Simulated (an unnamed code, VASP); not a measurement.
## HgTe: VASP beside the unnamed code

```
Hg Te
1.0
     4.74674    0.00000    0.00000
    -2.37337    4.11080    0.00000
     0.00000    0.00000   10.62762
Hg Te
3 3
Direct
  0.68386 0.00000 0.33333
  0.00000 0.68386 0.66667
  0.31614 0.31614 0.00000
  0.51443 0.00000 0.83333
  0.00000 0.51443 0.16667
  0.48557 0.48557 0.50000
```

Change from the starting cell: volume scaled by 1.06.

Alike in both runs: task single point; functional PBEsol; k mesh 7 × 7 × 3; occupations fermi-dirac, width 0.05 eV; no spin polarisation.

|  | VASP | unnamed code |
| --- | --- | --- |
| version | VASP 6.6.1 | unnamed code |
| potentials or method | VASP PAW PBE potentials, release 64 (Hg, Te), cutoff 520 eV | all-electron LAPW, scalar-relativistic |

```tsv
	VASP	unnamed code	unnamed code less VASP
gap on the k mesh at the Fermi level (eV)	0.54	0.55	+0.015
least direct gap on the mesh (eV)	0.68	0.69	+0.016
pressure (GPa)	-3.5	-3.6	-0.10
traceless stress, the component that is largest in VASP (GPa)	-0.48	-0.50	-0.018
rms of the force components (eV/Å)	0.130	0.144	+0.0142
```

VASP's potentials were made for PBE, not for PBEsol. Atom by atom the forces differ by 0.014 eV/Å (rms over components). The unnamed code ran all-electron here, and VASP with PAW potentials.

Spin-orbit coupling is off throughout.

How long it took:

|  | VASP | unnamed code |
| --- | --- | --- |
| wall time | not given | 31 s |
| run on | 1 core | 4 threads |
| processor | AMD EPYC 7R13 | Intel Xeon 6975P-C (Granite Rapids) |
| launch command | `mpirun -np 1 vasp_std > vasp.out` | `dft run input.yaml --threads 4 --pin off --max-ram 12288MiB --backend cpu --events-out ev --progress --plain --runs-dir out` |

Each run was timed once on a host shared with other jobs, which can slow it. A run may also have computed things that aren't shown. The unnamed code was a development build. These times show the scale of the cost.
